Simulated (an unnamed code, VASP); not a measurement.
# Two plane-wave programs on Bi

```
CELL_PARAMETERS angstrom
2.27317 1.31241 3.95397
-2.27317 1.31241 3.95397
0.00000 -2.62483 3.95397
ATOMIC_POSITIONS crystal
Bi 0.23700 0.23700 0.23700
Bi 0.76300 0.76300 0.76300
```

Alike in both runs: task relaxation of cell and atoms; functional PBE; k mesh 9 × 9 × 9; occupations fermi-dirac, width 0.1 eV; no spin polarisation.

|  | VASP | unnamed code |
| --- | --- | --- |
| version | VASP 6.6.1 | unnamed code |
| potentials or method | VASP PAW PBE potentials, release 64 (Bi_d) | plane waves (420 eV) with PAW, scalar-relativistic |
| plane-wave cutoff (eV) | 600 | 420 |
| valence electrons in the cell | 30 | 30 |

VASP gave:

* relaxed volume (Å³/atom): 36.79
* relaxed length of the cell vector where the two differ most in proportion (Å): 4.833

Q: Which values does the unnamed code return?

A: Relaxed volume (Å³/atom): 36.84; relaxed length of the cell vector where the two differ most in proportion (Å): 4.836.

Spin-orbit coupling is off throughout.
